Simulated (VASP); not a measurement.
# Au (Im-3m) in VASP: single point with PBE

Aim: the single point of Au with PBE.

All numbers are computed with VASP 6.6.1; they aren't measurements. Logs are shortened: lines on timing, memory, paths and dates and some standing lists are left out, and cuts for length are marked.

## Step 1: The cell of the first run

It takes space group Im-3m (No. 229, cubic). Conventional cell: a = 3.301 Å, b = 3.301 Å, c = 3.301 Å, α = 90.00°, β = 90.00°, γ = 90.00°. Au (site symmetry m-3m) has 14 Au at 2.86 to 3.30 Å within 3.8 Å.

This isn't the form of Au at room conditions, which is fcc.

## Step 2: Single point, PBE

The input, INCAR:

```
  ALGO = Normal
  EDIFF = 1E-6
  ENCUT = 500
  GGA = PE
  GGA_COMPAT = F
  ISIF = 2
  ISMEAR = 0
  LASPH = T
  LCHARG = T
  LELF = T
  LREAL = F
  LVHAR = T
  LWAVE = F
  NBANDS = 12
  NELM = 120
  PREC = Accurate
  SIGMA = 0.1
```

The input, KPOINTS:

```
k-points
0
Gamma
  18 18 18
```

The input, POSCAR:

```
Au
1.0
   -1.6506927285      1.6506927285      1.6506927285
    1.6506927285     -1.6506927285      1.6506927285
    1.6506927285      1.6506927285     -1.6506927285
Au
1
Direct
    0.0000000000      0.0000000000      0.0000000000
```

Potentials or basis: VASP PAW PBE potentials, release 64 (Au).

Run with:

```bash
$ cat potpaw_PBE.64/Au/POTCAR > POTCAR
$ mpirun -np 1 vasp_std > vasp.out
```

OUTCAR:

```text
EDIFF = 1E-6
   ENCUT = 500
   GGA = PE
   ISIF = 2
   ISMEAR = 0
   LASPH = T
   LREAL = F
   NELM = 120
   PREC = Accurate

 ion  position               nearest neighbor table
   1  0.000  0.000  0.000-

  LATTYP: Found a body centered cubic cell.
 ALAT       =     3.3013854570

  Lattice vectors:

 A1 = (  -1.6506927285,   1.6506927285,   1.6506927285)
 A2 = (   1.6506927285,  -1.6506927285,   1.6506927285)
 A3 = (   1.6506927285,   1.6506927285,  -1.6506927285)

Analysis of symmetry for initial positions (statically):
=====================================================================
 Subroutine PRICEL returns:
 Original cell was already a primitive cell.

 Routine SETGRP: Setting up the symmetry group for a
 body centered cubic supercell.

 Subroutine GETGRP returns: Found 48 space group operations
 (whereof 48 operations were pure point group operations)
 out of a pool of 48 trial point group operations.

The static configuration has the point symmetry O_h .

Analysis of symmetry for dynamics (positions and initial velocities):
=====================================================================
 Subroutine PRICEL returns:
 Original cell was already a primitive cell.

 Routine SETGRP: Setting up the symmetry group for a
 body centered cubic supercell.

 Subroutine GETGRP returns: Found 48 space group operations
 (whereof 48 operations were pure point group operations)
 out of a pool of 48 trial point group operations.

The dynamic configuration has the point symmetry O_h .

 Subroutine INISYM returns: Found 48 space group operations
 (whereof 48 operations are pure point group operations),
 and found     1 'primitive' translations

----------------------------------------------------------------------------------------

                                     Primitive cell

  volume of cell :      17.9911

  direct lattice vectors                    reciprocal lattice vectors
    -1.650692728  1.650692728  1.650692728     0.000000000  0.302903134  0.302903134
     1.650692728 -1.650692728  1.650692728     0.302903134  0.000000000  0.302903134
     1.650692728  1.650692728 -1.650692728     0.302903134  0.302903134  0.000000000

  length of vectors
     2.859083673  2.859083673  2.859083673     0.428369720  0.428369720  0.428369720

  position of ions in fractional coordinates (direct lattice)
     0.000000000  0.000000000  0.000000000

  ion indices of the primitive-cell ions
   primitive index   ion index
                 1           1

----------------------------------------------------------------------------------------

 KPOINTS: k-points

Automatic generation of k-mesh.
 Grid dimensions read from file:
 generate k-points for:   18   18   18

 Generating k-lattice:

  Cartesian coordinates                     Fractional coordinates (reciprocal lattice)
     0.000000000  0.016827952  0.016827952     0.055555556  0.000000000  0.000000000
     0.016827952  0.000000000  0.016827952     0.000000000  0.055555556  0.000000000
     0.016827952  0.016827952  0.000000000     0.000000000  0.000000000  0.055555556

  Length of vectors
     0.023798318  0.023798318  0.023798318

  Shift w.r.t. Gamma in fractional coordinates (k-lattice)
     0.000000000  0.000000000  0.000000000

 Subroutine IBZKPT returns following result:
 ===========================================

 Found    195 irreducible k-points:

 Following reciprocal coordinates:
            Coordinates               Weight
  0.000000  0.000000  0.000000      1.000000
  0.055556  0.000000  0.000000     12.000000
  0.111111  0.000000  0.000000     12.000000
  0.166667  0.000000  0.000000     12.000000
  0.222222  0.000000  0.000000     12.000000
  0.277778  0.000000  0.000000     12.000000
[... 16 lines left out ...]
  0.333333  0.111111  0.000000     48.000000
  0.388889  0.111111  0.000000     48.000000
 [... further k-points ...]
   k-points           NKPTS =    195   k-points in BZ     NKDIM =    195   number of bands    NBANDS=     12
   number of dos      NEDOS =    301   number of ions     NIONS =      1
   total plane-waves  NPLWV =  13824
   dimension x,y,z NGX =    24 NGY =   24 NGZ =   24
   dimension x,y,z NGXF=    48 NGYF=   48 NGZF=   48
   ions per type =               1
   NGX,Y,Z   is equivalent  to a cutoff of  13.96, 13.96, 13.96 a.u.
   NGXF,Y,Z  is equivalent  to a cutoff of  27.91, 27.91, 27.91 a.u.
 SYSTEM =  unknown system
   PREC   = accura    normal or accurate (medium, high low for compatibility)
   ISTART =      0    job   : 0-new  1-cont  2-samecut
   ICHARG =      2    charge: 1-file 2-atom 10-const
   ISPIN  =      1    spin polarized calculation?
   LNONCOLLINEAR =      F non collinear calculations
   LSORBIT =      F    spin-orbit coupling
   LASPH  =      T    aspherical Exc in radial PAW
   ENCUT  =  500.0 eV  36.75 Ry    6.06 a.u.   5.21  5.21  5.21*2*pi/ulx,y,z
   NELM   =    120;   NELMIN=  2; NELMDL= -5     # of ELM steps
   EDIFF  = 0.1E-05   stopping-criterion for ELM
   LREAL  =      F    real-space projection
   EDIFFG = 0.1E-04   stopping-criterion for IOM
   NSW    =      0    number of steps for IOM
   IBRION =     -1    ionic relax: 0-MD 1-quasi-New 2-CG
   NFREE  =      0    steps in history (QN), initial steepest desc. (CG)
   ISIF   =      2    stress and relaxation
   ISYM   =      2    0-nonsym 1-usesym 2-fastsym
   POTIM  = 0.5000    time-step for ionic-motion
   TEBEG  =    0.0;   TEEND  =   0.0 temperature during run
   PSTRESS=    0.0 pullay stress
   NELECT =      11.0000    total number of electrons
   NUPDOWN=      -1.0000    fix difference up-down
   EMIN   =  10.00;   EMAX   =-10.00  energy-range for DOS
   EFERMI =   0.00;   METHOD = LEGACY
   ISMEAR =     0;   SIGMA  =   0.10  broadening in eV -4-tet -1-fermi 0-gaus
   EFERMI_NEDOS =   21; number of points for ismear=-14 and -15
   IALGO  =     38    algorithm
   IMIX   =      4    mixing-type and parameters
     AMIX     =   0.40;   BMIX     =  1.00
     AMIX_MAG =   1.60;   BMIX_MAG =  1.00
  volume/ion in A,a.u.               =      17.99       121.41
  Fermi-wavevector in a.u.,A,eV,Ry     =   1.389482  2.625740 26.268215  1.930659
  Thomas-Fermi vector in A             =   2.513508
   LORBIT       =      0    0 simple, 1 ext, 2 COOP (PROOUT), +10 PAW based schemes
   GGA     = PE    functional components
   LHFCALC =     F    Hartree Fock is set to
   AEXX    =    0.0000 exact exchange contribution
   IVDW    =     0    specifies the selected vdW correction
   LEPSILON=     F    determine dielectric tensor
   LRPA    =     F    only Hartree local field effects (RPA)
 non-spin polarized calculation
 Gauss-broadening in eV      SIGMA  =   0.10
  energy-cutoff  :      500.00
  volume of cell :       17.99
 maximum number of plane-waves:       470
 NGX is ok and might be reduce to    24

 number of electron      10.9999999 magnetization

 Free energy of the ion-electron system (eV)
  ---------------------------------------------------
  ext. energy  EPLUGINS =         0.00000000
  ---------------------------------------------------
  free energy    TOTEN  =        -3.20134502 eV

  energy without entropy =       -3.20051564  energy(sigma->0) =       -3.20093033

 E-fermi :   8.6592     XC(G=0): -12.3973

 val. band max:        8.6140094386   @ k =   0.3889   0.0556   0.0556
 cond. band min:       8.7344214527   @ k =  -0.3333   0.3333   0.3333
 fundamental gap:      0.1204120141
 Fermi energy:         8.6592097186

 k-point     1 :       0.0000    0.0000    0.0000
  band No.  band energies     occupation
      1      -0.6892      2.00000
      2       4.0099      2.00000
      3       4.0099      2.00000
      4       4.0099      2.00000
      5       5.7819      2.00000
      6       5.7819      2.00000
      7      25.1042      0.00000
      8      25.1042      0.00000
      9      25.1042      0.00000
     10      31.9663      0.00000
     11      31.9663      0.00000
     12      31.9663      0.00000

 k-point     2 :       0.0556    0.0000    0.0000
  band No.  band energies     occupation
      1      -0.5804      2.00000
      2       3.9767      2.00000
      3       4.0135      2.00000
      4       4.0844      2.00000
      5       5.7418      2.00000
      6       5.7842      2.00000
      7      25.0737      0.00000
      8      25.1289      0.00000
      9      25.2384      0.00000
     10      30.7395      0.00000
     11      30.7563      0.00000
     12      31.5609      0.00000

 k-point     3 :       0.1111    0.0000    0.0000
  band No.  band energies     occupation
      1      -0.2619      2.00000
      2       3.8822      2.00000
      3       4.0209      2.00000
      4       4.3036      2.00000
      5       5.6433      2.00000
      6       5.7918      2.00000
      7      24.7625      0.00000
      8      25.0932      0.00000
      9      25.6295      0.00000
     10      29.0566      0.00000
     11      29.5290      0.00000
     12      30.4839      0.00000
[... 286 lines left out ...]
 k-point    23 :       0.3333    0.1111    0.0000
  band No.  band energies     occupation
      1       2.0940      2.00000
      2       3.1938      2.00000
      3       5.0137      2.00000
      4       5.6216      2.00000
      5       6.1003      2.00000
      6       7.7458      2.00000
      7      14.7480      0.00000
      8      20.6546      0.00000
      9      22.4222      0.00000
     10      28.8449      0.00000
     11      31.1362      0.00000
     12      31.4455      0.00000

 k-point    24 :       0.3889    0.1111    0.0000
  band No.  band energies     occupation
      1       2.0816      2.00000
      2       3.1207      2.00000
      3       5.3873      2.00000
      4       5.6611      2.00000
      5       6.3904      2.00000
      6       8.7824      0.08143
      7      12.8460      0.00000
      8      20.1960      0.00000
      9      21.9052      0.00000
     10      29.3653      0.00000
     11      31.1523      0.00000
     12      31.3120      0.00000

 [... further k-points ...]

------------------------ aborting loop because EDIFF is reached ----------------------------------------

  FORCE on cell =-STRESS in cart. coord.  units (eV):
  Direction    XX          YY          ZZ          XY          YZ          ZX
  --------------------------------------------------------------------------------------
  -------------------------------------------------------------------------------------
  Total       -0.0257276     -0.0257276     -0.0257276     -0.0000000     -0.0000000      0.0000000
  in kB       -2.2911395     -2.2911395     -2.2911395     -0.0000000     -0.0000000      0.0000000
  external PRESSURE =      -2.2911395 kB  Pullay stress =       0.0000000 kB

 VOLUME and BASIS-vectors are now :
 -----------------------------------------------------------------------------
  energy-cutoff  :      500.00
  volume of cell :       17.99
      direct lattice vectors                 reciprocal lattice vectors
    -1.650692728  1.650692728  1.650692728     0.000000000  0.302903134  0.302903134
     1.650692728 -1.650692728  1.650692728     0.302903134  0.000000000  0.302903134
     1.650692728  1.650692728 -1.650692728     0.302903134  0.302903134  0.000000000

 POSITION                                       TOTAL-FORCE (eV/Angst)
 -----------------------------------------------------------------------------------
      0.00000      0.00000      0.00000         0.000000      0.000000      0.000000
 -----------------------------------------------------------------------------------
    total drift:                               -0.000000      0.000000      0.000000

  FREE ENERGIE OF THE ION-ELECTRON SYSTEM (eV)
  ---------------------------------------------------
  free  energy   TOTEN  =        -3.2013450209 eV

  energy  without entropy=       -3.2005156399  energy(sigma->0) =       -3.20093033
```

It took 26 s on 1 thread of Intel Xeon 8481C, shared host; peak memory 0.17 GiB.

Results:

```
Free energy            : -3.2013 eV
Pressure               : -0.2 GPa
Band gap on the k mesh : zero (an odd number of electrons rules out a gap without spin polarisation)
```

Caveat: spin-orbit coupling is left out, which moves the levels of the heavy elements.

The gap in the log of VASP goes by the Fermi energy; the results here count the filled bands.